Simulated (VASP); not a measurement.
Runs of VASP 6.6.1 on CoW3. The structure is that of space group Pm-3m (No. 221), or close to it. The cells are those of the table. 

```csv
cell,gap on the mesh (eV),pressure (GPa),moment (μB)
"a = 3.907 Å, 4 atoms",none,-10.0,0.35
"a = 3.946, b = 3.946, c = 3.907 Å, 4 atoms",none,(c),0.39
"a = 3.829, b = 3.829, c = 3.907 Å, 4 atoms",none,(b),0.27
"a = 3.868, b = 3.868, c = 3.907 Å, 4 atoms",none,(a),0.30
```

Alike in all rows: task single point; level PBEsol; potentials or basis VASP PAW PBE potentials, release 64 (W_sv, Co); spin collinear, ferromagnetic start; k mesh 6 × 6 × 6; cutoff (eV) 520; smearing fermi-dirac 0.05 eV.

**Question.** Estimate the missing entries.

**Answer.** (a) -4.6; (b) 1.8; (c) -14.9.

Caveats: the PAW data sets were made with another functional, which shifts forces and pressure a little; spin-orbit coupling is left out, which moves the levels of the heavy elements; the cell stands under tension (at least some runs).

A k mesh can miss the band edges, and the runs leave out spin-orbit coupling on W.

A gap of «none» marks levels without a gap at the run's occupations.

Time and hardware: 4 timed runs behind this (PBEsol single point; inputs of 4 atoms) needed 3.8 to 6.9 min of wall time each, on one MPI rank of AMD EPYC 7R43 (Zen 3). Launch command: `mpirun -np 1 vasp_std > vasp.out`. The hosts were shared with other jobs, which can slow a run.
